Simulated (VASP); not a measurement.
# Al4VN5 in VASP: single point with PBE

Aim: the single point of Al4VN5 with PBE.

All numbers are computed with VASP 6.6.1; they aren't measurements. Logs are shortened: lines on timing, memory, paths and dates and some standing lists are left out, and cuts for length are marked.

### Step 1. The cell of the first run

The typed cell holds 20 atoms: a = 5.040 Å, b = 5.042 Å, c = 7.630 Å, α = 83.41°, β = 70.69°, γ = 69.63°.

### Step 2. Single point, PBE

Contents of INCAR:

```
SYSTEM = Al4VN5
PREC     = Accurate       ! precision mode
ENCUT    = 520            ! plane-wave cutoff, eV
EDIFF    = 1E-7           ! SCF threshold, eV
ISMEAR   = 0              ! smearing method
SIGMA    = 0.1            ! smearing width, eV
LREAL    = Auto         
LASPH    = .TRUE.         ! aspherical terms in the spheres
NELM     = 100            ! most SCF steps
ALGO     = Normal         ! electronic algorithm
ISIF     = 2              ! what is computed and relaxed
LWAVE    = .FALSE.        ! write WAVECAR
LCHARG   = .FALSE.        ! write CHGCAR
GGA      = PE             ! functional
NBANDS   = 66             ! bands
ISYM     = 0
```

Contents of KPOINTS:

```
Automatic mesh
0
Gamma
  3 3 2
  0 0 0.5
```

Contents of POSCAR:

```
Al4VN5
1.0
    2.0350554551      2.0333383271      4.1378688670
   -2.0362688789     -2.0352925967      4.1394527137
    6.1107230798     -4.0731594261      2.0693974622
N Al V
10 8 2
Direct
    0.9523791902      0.7463478275      0.5957941760
    0.8577015232      0.2567814996      0.7997442236
    0.3410738938      0.7406158029      0.7996633322
    0.7496831926      0.7486165484      0.9991368799
    0.1582782201      0.7566748295      0.1986067766
    0.0491131758      0.2465087141      0.4025157173
    0.5469377456      0.7509390286      0.4024775223
    0.4502157346      0.2508165833      0.5957932150
    0.2496811892      0.2486387894      0.9991342441
    0.6416565624      0.2405131659      0.1985329561
    0.1985858690     -0.0013087676      0.6012820699
    0.1034666390      0.4986234001      0.7915628082
    0.9993146533      0.9987086749      0.9998808834
    0.3959638906     -0.0014043772      0.2067238876
    0.3006984120      0.4985896356      0.3970044137
    0.7986650962      0.9986998542      0.4011747674
    0.7006720562      0.4986006121      0.5971491057
    0.5000686450      0.4985281642      0.9984258702
    0.5928180878      0.9984412024      0.8131032397
    0.9065141881      0.4988307196      0.1851938555
```

Potentials or basis: VASP PAW PBE potentials, release 64 (N, Al, V_sv).

On the command line:

```sh
cat potpaw_PBE.64/N/POTCAR potpaw_PBE.64/Al/POTCAR potpaw_PBE.64/V_sv/POTCAR > POTCAR
mpirun -np 1 vasp_std > vasp.out
```

OUTCAR:

```text
SYSTEM = Al4VN5
   PREC = Accurate
   ENCUT = 520
   EDIFF = 1E-7
   ISMEAR = 0
   LREAL = Auto
   LASPH = .TRUE.
   NELM = 100
   ISIF = 2
   GGA = PE
   ISYM = 0

 ion  position               nearest neighbor table
   1  0.952  0.746  0.596-  12 2.01  16 2.02  15 2.02  17 2.06  11 2.08  19 2.13
   2  0.858  0.257  0.800-  12 2.00  11 2.03  18 2.03  13 2.04  17 2.05  19 2.14
   3  0.341  0.741  0.800-  12 2.00  11 2.03  18 2.03  13 2.04  17 2.05  19 2.14
   4  0.750  0.749  0.999-  20 1.97  19 1.97  18 2.07  13 2.07  14 2.07  12 2.07
   5  0.158  0.757  0.199-  14 2.00  15 2.03  13 2.03  18 2.04  16 2.05  20 2.14
   6  0.049  0.247  0.403-  14 2.01  17 2.01  11 2.02  16 2.06  15 2.07  20 2.13
   7  0.547  0.751  0.402-  14 2.01  17 2.02  11 2.02  16 2.06  15 2.08  20 2.13
   8  0.450  0.251  0.596-  12 2.01  16 2.01  15 2.02  17 2.06  11 2.07  19 2.13
   9  0.250  0.249  0.999-  19 1.97  20 1.97  18 2.07  13 2.07  12 2.08  14 2.08
  10  0.642  0.241  0.199-  14 2.00  15 2.03  13 2.03  18 2.04  16 2.05  20 2.14
  11  0.199  0.999  0.601-   7 2.02   6 2.02   2 2.03   3 2.03   8 2.07   1 2.08  14 2.84  12 2.87
                            12 2.87  13 2.87  17 2.88  17 2.88  16 2.90  16 2.90  15 2.92  15 2.92
  12  0.103  0.499  0.792-   2 2.00   3 2.00   8 2.01   1 2.01   4 2.07   9 2.08  20 2.83  15 2.84
                            11 2.87  11 2.87  19 2.88  17 2.88  19 2.88  17 2.88  18 2.93  18 2.93
  13  0.999  0.999  1.000-  10 2.03   5 2.03   3 2.04   2 2.04   9 2.07   4 2.07  20 2.85  20 2.85
                            19 2.86  19 2.86  11 2.87  18 2.88  18 2.88  16 2.89  14 2.93  14 2.93
  14  0.396  0.999  0.207-  10 2.00   5 2.00   6 2.01   7 2.01   4 2.07   9 2.08  19 2.83  11 2.84
                            15 2.87  15 2.87  20 2.88  16 2.88  16 2.88  20 2.88  13 2.93  13 2.93
  15  0.301  0.499  0.397-   1 2.02   8 2.02  10 2.03   5 2.03   6 2.07   7 2.08  12 2.84  14 2.87
                            14 2.87  18 2.87  16 2.88  16 2.88  17 2.90  17 2.90  11 2.92  11 2.92
  16  0.799  0.999  0.401-   8 2.01   1 2.02   5 2.05  10 2.05   7 2.06   6 2.06  15 2.88  15 2.88
                            14 2.88  14 2.88  17 2.89  13 2.89  17 2.89  11 2.90  11 2.90  20 2.96
  17  0.701  0.499  0.597-   6 2.01   7 2.02   3 2.05   2 2.05   1 2.06   8 2.06  11 2.88  11 2.88
                            12 2.88  12 2.88  16 2.89  18 2.89  16 2.89  15 2.90  15 2.90  19 2.96
  18  0.500  0.499  0.998-   2 2.03   3 2.03   5 2.04  10 2.04   9 2.07   4 2.07  19 2.85  19 2.85
                            20 2.86  20 2.86  15 2.87  13 2.88  13 2.88  17 2.89  12 2.93  12 2.93
  19  0.593  0.998  0.813-   9 1.97   4 1.97   1 2.13   8 2.13   3 2.14   2 2.14  14 2.83  18 2.85
                            18 2.85  13 2.86  13 2.86  12 2.88  12 2.88  11 2.94  11 2.95  17 2.96
  20  0.907  0.499  0.185-   4 1.97   9 1.97   7 2.13   6 2.13   5 2.14  10 2.14  12 2.83  13 2.85
                            13 2.85  18 2.86  18 2.86  14 2.88  14 2.88  15 2.94  15 2.95  16 2.96

IMPORTANT INFORMATION: All symmetrisations will be switched off!
NOSYMM: (Re-)initialisation of all symmetry stuff for point group C_1.

----------------------------------------------------------------------------------------

                                     Primitive cell

  volume of cell :     171.5254

  direct lattice vectors                    reciprocal lattice vectors
     2.035055455  2.033338327  4.137868867     0.073743123  0.172038032  0.120863456
    -2.036268879 -2.035292597  4.139452714    -0.122792193 -0.122862430  0.120765019
     6.110723080 -4.073159426  2.069397462     0.098170172 -0.098235163 -0.000008802

  length of vectors
     5.039630365  5.042209404  7.629808001     0.222807333  0.211559186  0.138879552

  position of ions in fractional coordinates (direct lattice)
     0.952379190  0.746347828  0.595794176
     0.857701523  0.256781500  0.799744224
     0.341073894  0.740615803  0.799663332
     0.749683193  0.748616548  0.999136880
     0.158278220  0.756674829  0.198606777
     0.049113176  0.246508714  0.402515717
[... 12 lines left out ...]
     0.592818088  0.998441202  0.813103240
     0.906514188  0.498830720  0.185193856

  ion indices of the primitive-cell ions
   primitive index   ion index
                 1           1
                 2           2
                 3           3
                 4           4
                 5           5
                 6           6
[... 12 lines left out ...]
                19          19
                20          20

----------------------------------------------------------------------------------------

 KPOINTS: Automatic mesh

Automatic generation of k-mesh.
 Grid dimensions read from file:
 generate k-points for:    3    3    2

 Generating k-lattice:

  Cartesian coordinates                     Fractional coordinates (reciprocal lattice)
     0.024581041  0.057346011  0.040287819     0.333333333  0.000000000  0.000000000
    -0.040930731 -0.040954143  0.040255006     0.000000000  0.333333333  0.000000000
     0.049085086 -0.049117582 -0.000004401    -0.000000000  0.000000000  0.500000000

  Length of vectors
     0.074269111  0.070519729  0.069439776

  Shift w.r.t. Gamma in fractional coordinates (k-lattice)
     0.000000000  0.000000000  0.500000000

 Subroutine IBZKPT returns following result:
 ===========================================

 Found      9 irreducible k-points:

 Following reciprocal coordinates:
            Coordinates               Weight
 -0.000000 -0.000000  0.250000      2.000000
  0.333333 -0.000000  0.250000      2.000000
 -0.333333 -0.000000  0.250000      2.000000
  0.000000  0.333333  0.250000      2.000000
  0.333333  0.333333  0.250000      2.000000
 -0.333333  0.333333  0.250000      2.000000
  0.000000 -0.333333  0.250000      2.000000
  0.333333 -0.333333  0.250000      2.000000
 -0.333333 -0.333333  0.250000      2.000000
   k-points           NKPTS =      9   k-points in BZ     NKDIM =      9   number of bands    NBANDS=     66
   number of dos      NEDOS =    301   number of ions     NIONS =     20
   total plane-waves  NPLWV =  96000
   dimension x,y,z NGX =    40 NGY =   40 NGZ =   60
   dimension x,y,z NGXF=    80 NGYF=   80 NGZF=  120
   ions per type =              10   8   2
   NGX,Y,Z   is equivalent  to a cutoff of  13.20, 13.19, 13.07 a.u.
   NGXF,Y,Z  is equivalent  to a cutoff of  26.39, 26.38, 26.15 a.u.
 SYSTEM =  Al4VN5
   PREC   = accura    normal or accurate (medium, high low for compatibility)
   ISTART =      0    job   : 0-new  1-cont  2-samecut
   ICHARG =      2    charge: 1-file 2-atom 10-const
   ISPIN  =      1    spin polarized calculation?
   LNONCOLLINEAR =      F non collinear calculations
   LSORBIT =      F    spin-orbit coupling
   LASPH  =      T    aspherical Exc in radial PAW
   ENCUT  =  520.0 eV  38.22 Ry    6.18 a.u.   9.37  9.38 14.19*2*pi/ulx,y,z
   NELM   =    100;   NELMIN=  2; NELMDL= -5     # of ELM steps
   EDIFF  = 0.1E-06   stopping-criterion for ELM
   LREAL  =      T    real-space projection
   EDIFFG = 0.1E-05   stopping-criterion for IOM
   NSW    =      0    number of steps for IOM
   IBRION =     -1    ionic relax: 0-MD 1-quasi-New 2-CG
   NFREE  =      0    steps in history (QN), initial steepest desc. (CG)
   ISIF   =      2    stress and relaxation
   ISYM   =      0    0-nonsym 1-usesym 2-fastsym
   POTIM  = 0.5000    time-step for ionic-motion
   TEBEG  =    0.0;   TEEND  =   0.0 temperature during run
   PSTRESS=    0.0 pullay stress
   NELECT =     100.0000    total number of electrons
   NUPDOWN=      -1.0000    fix difference up-down
   EMIN   =  10.00;   EMAX   =-10.00  energy-range for DOS
   EFERMI =   0.00;   METHOD = LEGACY
   ISMEAR =     0;   SIGMA  =   0.10  broadening in eV -4-tet -1-fermi 0-gaus
   EFERMI_NEDOS =   21; number of points for ismear=-14 and -15
   IALGO  =     38    algorithm
   IMIX   =      4    mixing-type and parameters
     AMIX     =   0.40;   BMIX     =  1.00
     AMIX_MAG =   1.60;   BMIX_MAG =  1.00
  volume/ion in A,a.u.               =       8.58        57.88
  Fermi-wavevector in a.u.,A,eV,Ry     =   1.367620  2.584426 25.448111  1.870383
  Thomas-Fermi vector in A             =   2.493656
   LORBIT       =      0    0 simple, 1 ext, 2 COOP (PROOUT), +10 PAW based schemes
   GGA     = PE    functional components
   LHFCALC =     F    Hartree Fock is set to
   AEXX    =    0.0000 exact exchange contribution
   IVDW    =     0    specifies the selected vdW correction
   LEPSILON=     F    determine dielectric tensor
   LRPA    =     F    only Hartree local field effects (RPA)
 non-spin polarized calculation
 Gauss-broadening in eV      SIGMA  =   0.10
  energy-cutoff  :      520.00
  volume of cell :      171.53
 maximum number of plane-waves:      4645
 NGX is ok and might be reduce to    40
   NGX = 19   NGY = 19   NGZ = 29

 number of electron     100.0000002 magnetization

 Free energy of the ion-electron system (eV)
  ---------------------------------------------------
  ext. energy  EPLUGINS =         0.00000000
  ---------------------------------------------------
  free energy    TOTEN  =      -152.64756899 eV

  energy without entropy =     -152.59841340  energy(sigma->0) =     -152.62299120

 E-fermi :  11.5254     XC(G=0): -12.4367

 val. band max:       11.5001160085   @ k =   0.3333  -0.0000   0.2500
 cond. band min:      11.5534371220   @ k =  -0.0000  -0.0000   0.2500
 fundamental gap:      0.0533211135
 Fermi energy:        11.5254005901

 k-point     1 :      -0.0000   -0.0000    0.2500
  band No.  band energies     occupation
      1     -53.5275      2.00000
      2     -53.5268      2.00000
      3     -27.5076      2.00000
      4     -27.4997      2.00000
      5     -27.4976      2.00000
      6     -27.4882      2.00000
[... 54 lines left out ...]
     61      16.3168      0.00000
     62      16.7447      0.00000

 k-point     2 :       0.3333   -0.0000    0.2500
  band No.  band energies     occupation
      1     -53.5273      2.00000
      2     -53.5269      2.00000
      3     -27.5073      2.00000
      4     -27.5037      2.00000
      5     -27.4932      2.00000
      6     -27.4893      2.00000
[... 444 lines left out ...]
     61      17.0429      0.00000
     62      17.3586      0.00000

 k-point     9 :      -0.3333   -0.3333    0.2500
  band No.  band energies     occupation
      1     -53.5274      2.00000
      2     -53.5268      2.00000
      3     -27.5073      2.00000
      4     -27.5000      2.00000
      5     -27.4977      2.00000
      6     -27.4885      2.00000
[... 54 lines left out ...]
     61      16.3050      0.00000
     62      16.5151      0.00000
 [bands above 62 left out]

------------------------ aborting loop because EDIFF is reached ----------------------------------------

  FORCE on cell =-STRESS in cart. coord.  units (eV):
  Direction    XX          YY          ZZ          XY          YZ          ZX
  --------------------------------------------------------------------------------------
  -------------------------------------------------------------------------------------
  Total       -0.0678779     -0.0615217      0.0783310      0.0209199      0.0011635     -0.0023202
  in kB       -0.6340306     -0.5746592      0.7316708      0.1954073      0.0108677     -0.0216727
  external PRESSURE =      -0.1590064 kB  Pullay stress =       0.0000000 kB

 VOLUME and BASIS-vectors are now :
 -----------------------------------------------------------------------------
  energy-cutoff  :      520.00
  volume of cell :      171.53
      direct lattice vectors                 reciprocal lattice vectors
     2.035055455  2.033338327  4.137868867     0.073743123  0.172038032  0.120863456
    -2.036268879 -2.035292597  4.139452714    -0.122792193 -0.122862430  0.120765019
     6.110723080 -4.073159426  2.069397462     0.098170172 -0.098235163 -0.000008802

 POSITION                                       TOTAL-FORCE (eV/Angst)
 -----------------------------------------------------------------------------------
      4.05911     -2.00929      8.26323         0.000214      0.013590     -0.001634
      6.10961     -2.03611      6.26698         0.002777     -0.003061      0.019962
      4.07253     -4.07101      6.13188         0.002455     -0.002999     -0.021796
      6.10671     -4.06894      8.26856        -0.000333     -0.000603      0.000677
     -0.00506     -2.02718      4.19815        -0.001788      0.002655      0.019594
      2.05765     -2.04136      2.05660         0.014393      0.001818      0.001424
[... 12 lines left out ...]
      4.14197     -4.13862      8.26864        -0.003388      0.018277     -0.001125
      1.96072      0.07366      6.19916         0.005730     -0.012941      0.002137
 -----------------------------------------------------------------------------------
    total drift:                                0.003344     -0.004410      0.015769

  FREE ENERGIE OF THE ION-ELECTRON SYSTEM (eV)
  ---------------------------------------------------
  free  energy   TOTEN  =      -152.6475689936 eV

  energy  without entropy=     -152.5984133990  energy(sigma->0) =     -152.62299120
```

It took 4.1 min on 1 thread of Intel Xeon Platinum 8559C (Emerald Rapids), shared host; peak memory 0.3 GiB.

What came out:

```
Free energy            : -152.6476 eV
Pressure               : 0.0 GPa
Largest force          : 0.024 eV/Å
Band gap on the k mesh : zero (band 50 reaches 11.55 eV, above the bottom of band 51 at 11.23 eV)
```

Forces in eV/Å, atoms in the order of the input:
```
N    0.000  0.014 -0.002
N    0.003 -0.003  0.020
N    0.002 -0.003 -0.022
N    0.000 -0.001  0.001
N   -0.002  0.003  0.020
N    0.014  0.002  0.001
N    0.001 -0.014  0.002
N   -0.015  0.002 -0.005
N    0.002 -0.001  0.000
N    0.000  0.003 -0.024
Al  -0.009  0.006  0.005
Al  -0.003  0.003 -0.002
Al  -0.005  0.002  0.002
Al  -0.001 -0.005  0.000
Al   0.009 -0.006 -0.001
Al  -0.006  0.000  0.000
Al   0.003 -0.002  0.002
Al   0.004 -0.005  0.003
V   -0.003  0.018 -0.001
V    0.006 -0.013  0.002
```

Caveat: the k points lie up to 0.47 Å⁻¹ apart; the run has no spin polarisation. With open d or f shells a metallic result of PBE can be an artefact of self-interaction; +U or a hybrid may open a gap.
